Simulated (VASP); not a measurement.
# TlAgS2 (P1) in VASP: single point with PBEsol

Aim: the single point of TlAgS2 with PBEsol.

Program: VASP 6.6.1. These are calculated values, not measurements. Logs are shortened: lines on timing, memory, paths and dates and some standing lists are left out, and cuts for length are marked.

## (1) The cell of the first run

The typed cell holds 8 atoms: a = 3.977 Å, b = 4.086 Å, c = 13.906 Å, α = 94.95°, β = 82.15°, γ = 119.25°.

## (2) Single point, PBEsol

Input file INCAR:

```
SYSTEM = TlAgS2
ALGO     = Normal         ! electronic algorithm
EDIFF    = 1E-6           ! SCF threshold, eV
ENCUT    = 500            ! plane-wave cutoff, eV
GGA      = PS             ! functional
GGA_COMPAT= .FALSE.      
ISIF     = 2              ! what is computed and relaxed
ISMEAR   = -1             ! smearing method
LASPH    = .TRUE.         ! aspherical terms in the spheres
LCHARG   = .FALSE.        ! write CHGCAR
LREAL    = .FALSE.        ! projectors in reciprocal space
LWAVE    = .FALSE.        ! write WAVECAR
NBANDS   = 46             ! bands
NELM     = 120            ! most SCF steps
PREC     = Accurate       ! precision mode
SIGMA    = 0.05           ! smearing width, eV
```

Input file KPOINTS:

```
k-points
0
G
  6 6 2
  0 0 0
```

Input file POSCAR:

```
TlAgS2
1.0
    3.9669616158     -0.0033997082      0.2766987271
   -1.9856066497      3.5661265046     -0.1795219651
    0.9371938334     -0.1552157035     13.8738003901
Ag Tl S
2 2 4
Direct
    0.3639170490      0.6327889502      0.0165122533
    0.6084250301      0.3506832872      0.2358804100
    0.1303804287      0.6835909056      0.5102944980
    0.8353824422      0.3564695617      0.7783890080
    0.2991960798      0.6892870350      0.1928822628
    0.5421701508      0.6777249269      0.6835033938
    0.4954508891      0.3253228849      0.4167246671
    0.7164614032      0.2838967094      0.9583383603
```

Potentials or basis: VASP PAW PBE potentials, release 64 (Ag, Tl_d, S).

The run is started by

```
> cat potpaw_PBE.64/Ag/POTCAR potpaw_PBE.64/Tl_d/POTCAR potpaw_PBE.64/S/POTCAR > POTCAR
> mpirun -np 1 vasp_std > vasp.out
```

OUTCAR:

```text
SYSTEM = TlAgS2
   EDIFF = 1E-6
   ENCUT = 500
   GGA = PS
   ISIF = 2
   ISMEAR = -1
   LASPH = .TRUE.
   LREAL = .FALSE.
   NELM = 120
   PREC = Accurate

 ion  position               nearest neighbor table
   1  0.364  0.633  0.017-   5 2.43   8 2.47   8 2.47   8 2.47
   2  0.608  0.351  0.236-   5 2.41   5 2.41   5 2.42   7 2.50
   3  0.130  0.684  0.510-   7 2.65   7 2.68   7 2.68   6 3.10   6 3.11   4 3.90
   4  0.835  0.356  0.778-   8 2.50   6 2.65   6 2.65   6 2.72   3 3.90
   5  0.299  0.689  0.193-   2 2.41   2 2.41   2 2.42   1 2.43
   6  0.542  0.678  0.684-   4 2.65   4 2.65   4 2.72   3 3.10   3 3.11
   7  0.495  0.325  0.417-   2 2.50   3 2.65   3 2.68   3 2.68
   8  0.716  0.284  0.958-   1 2.47   1 2.47   1 2.47   4 2.50

  LATTYP: Found a triclinic cell.
 ALAT       =     4.0777730504
 B/A-ratio  =     0.9751894697
 C/A-ratio  =     3.5086910413
 COS(alpha) =     0.0055809563
 COS(beta)  =     0.2395492164
 COS(gamma) =     0.4856248172

  Lattice vectors:

 A1 = (   1.9813549661,   3.5627267964,   0.0971767620)
 A2 = (   3.9669616158,  -0.0033997082,   0.2766987271)
 A3 = (   1.0441611327,   3.7179424999, -13.7766236281)

Analysis of symmetry for initial positions (statically):
=====================================================================
 Subroutine PRICEL returns:
 Original cell was already a primitive cell.

 Routine SETGRP: Setting up the symmetry group for a
 triclinic supercell.

 Subroutine GETGRP returns: Found  1 space group operations
 (whereof  1 operations were pure point group operations)
 out of a pool of  2 trial point group operations.

The static configuration has the point symmetry C_1 .

Analysis of symmetry for dynamics (positions and initial velocities):
=====================================================================
 Subroutine PRICEL returns:
 Original cell was already a primitive cell.

 Routine SETGRP: Setting up the symmetry group for a
 triclinic supercell.

 Subroutine GETGRP returns: Found  1 space group operations
 (whereof  1 operations were pure point group operations)
 out of a pool of  2 trial point group operations.

The dynamic configuration has the point symmetry C_1 .

 Subroutine INISYM returns: Found  1 space group operations
 (whereof  1 operations are pure point group operations),
 and found     1 'primitive' translations

----------------------------------------------------------------------------------------

                                     Primitive cell

  volume of cell :     195.2252

  direct lattice vectors                    reciprocal lattice vectors
     3.966961616 -0.003399708  0.276698727     0.253286271  0.140246564 -0.015540793
    -1.985606650  3.566126505 -0.179521965     0.000021610  0.280586285  0.003137651
     0.937193833 -0.155215703 13.873800390    -0.005051255  0.000833611  0.072428849

  length of vectors
     3.976601338  4.085599118 13.906284963     0.289938873  0.280603828  0.072609560

  position of ions in fractional coordinates (direct lattice)
     0.363917049  0.632788950  0.016512253
     0.608425030  0.350683287  0.235880410
     0.130380429  0.683590906  0.510294498
     0.835382442  0.356469562  0.778389008
     0.299196080  0.689287035  0.192882263
     0.542170151  0.677724927  0.683503394
     0.495450889  0.325322885  0.416724667
     0.716461403  0.283896709  0.958338360

  ion indices of the primitive-cell ions
   primitive index   ion index
                 1           1
                 2           2
                 3           3
                 4           4
                 5           5
                 6           6
                 7           7
                 8           8

----------------------------------------------------------------------------------------

 KPOINTS: k-points

Automatic generation of k-mesh.
 Grid dimensions read from file:
 generate k-points for:    6    6    2

 Generating k-lattice:

  Cartesian coordinates                     Fractional coordinates (reciprocal lattice)
     0.042214379  0.023374427 -0.002590132     0.166666667  0.000000000  0.000000000
     0.000003602  0.046764381  0.000522942     0.000000000  0.166666667 -0.000000000
    -0.002525628  0.000416806  0.036214425     0.000000000  0.000000000  0.500000000

  Length of vectors
     0.048323146  0.046767305  0.036304780

  Shift w.r.t. Gamma in fractional coordinates (k-lattice)
     0.000000000  0.000000000  0.000000000

 Subroutine IBZKPT returns following result:
 ===========================================

 Found     40 irreducible k-points:

 Following reciprocal coordinates:
            Coordinates               Weight
  0.000000  0.000000  0.000000      1.000000
  0.166667 -0.000000  0.000000      2.000000
  0.333333 -0.000000  0.000000      2.000000
  0.500000 -0.000000 -0.000000      1.000000
  0.000000  0.166667  0.000000      2.000000
  0.166667  0.166667 -0.000000      2.000000
[... 16 lines left out ...]
  0.333333 -0.000000  0.500000      2.000000
  0.500000  0.000000  0.500000      1.000000
 [... further k-points ...]
   k-points           NKPTS =     40   k-points in BZ     NKDIM =     40   number of bands    NBANDS=     46
   number of dos      NEDOS =    301   number of ions     NIONS =      8
   total plane-waves  NPLWV =  97200
   dimension x,y,z NGX =    30 NGY =   30 NGZ =  108
   dimension x,y,z NGXF=    60 NGYF=   60 NGZF=  216
   ions per type =               2   2   4
   NGX,Y,Z   is equivalent  to a cutoff of  12.54, 12.21, 12.91 a.u.
   NGXF,Y,Z  is equivalent  to a cutoff of  25.08, 24.41, 25.82 a.u.
 SYSTEM =  TlAgS2
   PREC   = accura    normal or accurate (medium, high low for compatibility)
   ISTART =      0    job   : 0-new  1-cont  2-samecut
   ICHARG =      2    charge: 1-file 2-atom 10-const
   ISPIN  =      1    spin polarized calculation?
   LNONCOLLINEAR =      F non collinear calculations
   LSORBIT =      F    spin-orbit coupling
   LASPH  =      T    aspherical Exc in radial PAW
   ENCUT  =  500.0 eV  36.75 Ry    6.06 a.u.   7.25  7.45 25.35*2*pi/ulx,y,z
   NELM   =    120;   NELMIN=  2; NELMDL= -5     # of ELM steps
   EDIFF  = 0.1E-05   stopping-criterion for ELM
   LREAL  =      F    real-space projection
[... 7 lines left out ...]
   TEBEG  =    0.0;   TEEND  =   0.0 temperature during run
   PSTRESS=    0.0 pullay stress
   NELECT =      72.0000    total number of electrons
   NUPDOWN=      -1.0000    fix difference up-down
   EMIN   =  10.00;   EMAX   =-10.00  energy-range for DOS
   EFERMI =   0.00;   METHOD = LEGACY
   ISMEAR =    -1;   SIGMA  =   0.05  broadening in eV -4-tet -1-fermi 0-gaus
   EFERMI_NEDOS =   21; number of points for ismear=-14 and -15
   IALGO  =     38    algorithm
   IMIX   =      4    mixing-type and parameters
     AMIX     =   0.40;   BMIX     =  1.00
     AMIX_MAG =   1.60;   BMIX_MAG =  1.00
  volume/ion in A,a.u.               =      24.40       164.68
  Fermi-wavevector in a.u.,A,eV,Ry     =   1.174015  2.218567 18.753068  1.378312
  Thomas-Fermi vector in A             =   2.310419
   LORBIT       =      0    0 simple, 1 ext, 2 COOP (PROOUT), +10 PAW based schemes
   GGA     = PS    functional components
   LHFCALC =     F    Hartree Fock is set to
   AEXX    =    0.0000 exact exchange contribution
   IVDW    =     0    specifies the selected vdW correction
   LEPSILON=     F    determine dielectric tensor
   LRPA    =     F    only Hartree local field effects (RPA)
 non-spin polarized calculation
  energy-cutoff  :      500.00
  volume of cell :      195.23
 maximum number of plane-waves:      4996
 NGX is ok and might be reduce to    30
   NGX = 15   NGY = 15   NGZ = 51

 number of electron      72.0000003 magnetization

 Free energy of the ion-electron system (eV)
  ---------------------------------------------------
  ext. energy  EPLUGINS =         0.00000000
  ---------------------------------------------------
  free energy    TOTEN  =       -29.53107818 eV

  energy without entropy =      -29.49253705  energy(sigma->0) =      -29.51180761

 E-fermi :   4.2184     XC(G=0):  -9.6839

 val. band max:        4.2012872049   @ k =   0.3333   0.5000   0.5000
 cond. band min:       4.2198570231   @ k =   0.0000   0.3333   0.0000
 fundamental gap:      0.0185698182
 Fermi energy:         4.2184069025

 k-point     1 :       0.0000    0.0000    0.0000
  band No.  band energies     occupation
      1      -9.3016      2.00000
      2      -8.9315      2.00000
      3      -8.7569      2.00000
      4      -8.2863      2.00000
      5      -7.3084      2.00000
      6      -7.2943      2.00000
[... 38 lines left out ...]
     45       9.6986      0.00000
     46      10.0987      0.00000

 k-point     2 :       0.1667   -0.0000    0.0000
  band No.  band energies     occupation
      1      -9.2114      2.00000
      2      -8.8779      2.00000
      3      -8.7057      2.00000
      4      -8.2141      2.00000
      5      -7.2704      2.00000
      6      -7.2203      2.00000
[... 38 lines left out ...]
     45       9.8067      0.00000
     46      10.1129      0.00000

 k-point     3 :       0.3333   -0.0000    0.0000
  band No.  band energies     occupation
      1      -9.0691      2.00000
      2      -8.7674      2.00000
      3      -8.6129      2.00000
      4      -8.0555      2.00000
      5      -7.2317      2.00000
      6      -7.2020      2.00000
[... 38 lines left out ...]
     45       9.9485      0.00000
     46      10.4391      0.00000

 k-point     4 :       0.5000   -0.0000   -0.0000
  band No.  band energies     occupation
      1      -9.0237      2.00000
      2      -8.7058      2.00000
      3      -8.5710      2.00000
      4      -7.9692      2.00000
      5      -7.2281      2.00000
      6      -7.2157      2.00000
[... 920 lines left out ...]
     45       9.7408      0.00000
     46      10.0950      0.00000

 k-point    23 :       0.3333   -0.0000    0.5000
  band No.  band energies     occupation
      1      -9.0690      2.00000
      2      -8.7680      2.00000
      3      -8.6124      2.00000
      4      -8.0557      2.00000
      5      -7.2317      2.00000
      6      -7.2020      2.00000
[... 38 lines left out ...]
     45       9.8723      0.00000
     46      10.4303      0.00000

 k-point    24 :       0.5000    0.0000    0.5000
  band No.  band energies     occupation
      1      -9.0237      2.00000
      2      -8.7063      2.00000
      3      -8.5704      2.00000
      4      -7.9692      2.00000
      5      -7.2280      2.00000
      6      -7.2157      2.00000
[... 38 lines left out ...]
     45      10.0422      0.00000
     46      10.3154      0.00000

 [... further k-points ...]
[... 5 lines left out ...]
  --------------------------------------------------------------------------------------
  -------------------------------------------------------------------------------------
  Total       -0.0578509     -0.0546150     -0.0830646     -0.0008017     -0.0022156      0.0130974
  in kB       -0.4747715     -0.4482149     -0.6816956     -0.0065791     -0.0181830      0.1074883
  external PRESSURE =      -0.5348940 kB  Pullay stress =       0.0000000 kB

 VOLUME and BASIS-vectors are now :
 -----------------------------------------------------------------------------
  energy-cutoff  :      500.00
  volume of cell :      195.23
      direct lattice vectors                 reciprocal lattice vectors
     3.966961616 -0.003399708  0.276698727     0.253286271  0.140246564 -0.015540793
    -1.985606650  3.566126505 -0.179521965     0.000021610  0.280586285  0.003137651
     0.937193833 -0.155215703 13.873800390    -0.005051255  0.000833611  0.072428849

 POSITION                                       TOTAL-FORCE (eV/Angst)
 -----------------------------------------------------------------------------------
      0.20265      2.25281      0.21618        -0.000686     -0.000693      0.009338
      1.93835      1.21190      3.37795         0.000802      0.002033     -0.008640
     -0.36188      2.35812      6.99308         0.000024      0.001932     -0.006792
      3.33562      1.14756     10.96637        -0.000666     -0.000422      0.014798
     -0.00099      2.42713      2.63506        -0.000485     -0.001491     -0.001699
      1.44565      2.30892      9.51114         0.000960     -0.003042      0.002411
      1.71002      1.09378      5.86024        -0.000665      0.000058      0.006099
      3.17662      0.86123     13.44307         0.000717      0.001626     -0.015515
 -----------------------------------------------------------------------------------
    total drift:                                0.000342     -0.000108     -0.000222

  FREE ENERGIE OF THE ION-ELECTRON SYSTEM (eV)
  ---------------------------------------------------
  free  energy   TOTEN  =       -29.5310781766 eV

  energy  without entropy=      -29.4925370466  energy(sigma->0) =      -29.51180761
```

Run time: 6.1 min. Hardware: 1 thread of Intel Xeon Platinum 8375C at 2.90GHz (Ice Lake), shared host; peak memory 0.48 GiB.

What came out:

```yaml
Free_energy: -29.5311 eV
Pressure: -0.1 GPa
Largest_force: 0.016 eV/Å
Band_gap_on_the_k_mesh: zero (bands 36 and 37 overlap by 1.19 eV)
```

Forces on the atoms (eV/Å):
```
Ag  -0.001 -0.001  0.009
Ag   0.001  0.002 -0.009
Tl   0.000  0.002 -0.007
Tl  -0.001  0.000  0.015
S    0.000 -0.001 -0.002
S    0.001 -0.003  0.002
S   -0.001  0.000  0.006
S    0.001  0.002 -0.016
```

Levels at points of the mesh, in eV from the Fermi level:
```tsv
k point	band 33	band 34	band 35	band 36	band 37	band 38	band 39	band 40
(0.00, 0.00, 0.00)	-0.40	0.15	0.26	0.86	0.95	1.00	2.55	3.52
(0.50, 0.00, 0.00)	-1.82	-1.18	-0.60	-0.44	-0.33	0.91	2.28	3.51
(0.00, 0.50, 0.00)	-1.49	-1.01	-0.65	-0.34	-0.31	0.82	2.80	3.25
(0.50, 0.50, 0.00)	-1.50	-1.15	-0.96	-0.42	-0.22	0.99	2.11	3.75
(0.00, 0.00, 0.50)	0.13	0.26	0.29	0.58	0.87	1.01	2.60	3.47
(0.50, 0.00, 0.50)	-1.50	-1.17	-0.97	-0.44	-0.19	0.98	2.11	3.74
(0.00, 0.50, 0.50)	-1.70	-1.08	-0.55	-0.37	-0.28	0.99	2.66	3.25
(0.50, 0.50, 0.50)	-1.84	-1.16	-0.60	-0.45	-0.31	0.92	2.28	3.51
```

Caveat: the PAW data sets were made with another functional, which shifts forces and pressure a little; spin-orbit coupling is left out, which moves the levels of the heavy elements.
